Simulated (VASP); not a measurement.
HfC:

```
Hf C
1.0
     0.00000    2.32500    2.32500
     2.32500    0.00000    2.32500
     2.32500    2.32500    0.00000
Hf C
1 1
Direct
  0.50000 0.50000 0.50000
  0.00000 0.00000 0.00000
```

Program: VASP 6.6.1. Alike in all runs: task single point; potentials or basis VASP PAW PBE potentials, release 64 (Hf_pv, C); no spin polarisation; cell as given; k mesh 12 × 12 × 12; cutoff (eV) 600; smearing fermi-dirac 0.05 eV.

**Question.** Order these runs on this cell by their pressure, lowest first.
A. level PBEsol
B. level revPBE
C. level BLYP

**Answer.** A (-7.1 GPa), B (2.4 GPa), C (7.5 GPa).

Caveats: the PAW data sets were made with another functional, which shifts forces and pressure a little; the cell stands under tension (at least some runs); the cell stands under pressure (at least some runs).

Cost: 3 timed runs behind this (inputs of 2 atoms) took 27 to 53 s of wall time each, on one MPI rank of Intel Xeon (Emerald Rapids) or Intel Xeon 8481C. The hosts were shared with other jobs.
